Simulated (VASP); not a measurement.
Fe: relaxation of cell and atoms with PBE

Crystal: Fe.

```xyz
1
Lattice="-1.3793 1.3793 1.3793 1.3793 -1.3793 1.3793 1.3793 1.3793 -1.3793" Properties=species:S:1:pos:R:3 pbc="T T T"
Fe    0.0000    0.0000    0.0000
```

* Program: VASP 6.6.1
* Task: relaxation of cell and atoms
* Functional: PBE
* Potentials or basis: VASP PAW PBE potentials, release 64 (Fe)
* Cutoff: 600 eV
* k mesh: 22 × 22 × 22
* Occupations: gaussian, width 0.1 eV
* Spin: no spin polarisation
* Dipole correction: no
* Further INCAR settings: ALGO = Normal; EDIFF = 1e-07; IBRION = 2; EDIFFG = -0.002; NSW = 100; ISIF = 3

```json
{"Relaxed volume": "10.47 Å³/atom", "Relaxed cell": "a = 2.387 Å, b = 2.387 Å, c = 2.387 Å, α = 109.47°, β = 109.47°, γ = 109.47°", "Space group after relaxing (to 0.1 Å)": "Im-3m (No. 229)", "Energy gained by relaxing": "0.1 meV/atom", "Ionic steps": "3", "Pressure after relaxing": "0.0 GPa", "Band gap on the k mesh": "zero (bands 4 and 5 overlap by 2.11 eV)"}
```

Final structure:
```xyz
1
Lattice="-1.3780 1.3780 1.3780 1.3780 -1.3780 1.3780 1.3780 1.3780 -1.3780" Properties=species:S:1:pos:R:3 pbc="T T T"
Fe    0.0000    0.0000    0.0000
```

Levels at points of the mesh, in eV from the Fermi level:
| k point | band 1 | band 2 | band 3 | band 4 | band 5 | band 6 | band 7 | band 8 |
| --- | --- | --- | --- | --- | --- | --- | --- | --- |
| (0.00, 0.00, 0.00) | -8.91 | -1.80 | -1.80 | -1.80 | -0.05 | -0.05 | 25.68 | 25.68 |
| (0.50, 0.00, 0.00) | -4.92 | -3.11 | -0.07 | 0.20 | 0.49 | 1.35 | 8.58 | 19.03 |
| (0.50, 0.50, 0.50) | -4.68 | -4.68 | 1.03 | 1.03 | 1.03 | 10.60 | 10.60 | 10.60 |

It took 69 s on 1 thread of Intel Xeon 8481C, with other jobs on the host, peak memory 0.16 GiB.

Caveat: the run has no spin polarisation. Spin polarisation is off, so any magnetic state and its effect on volume and gap are missing.
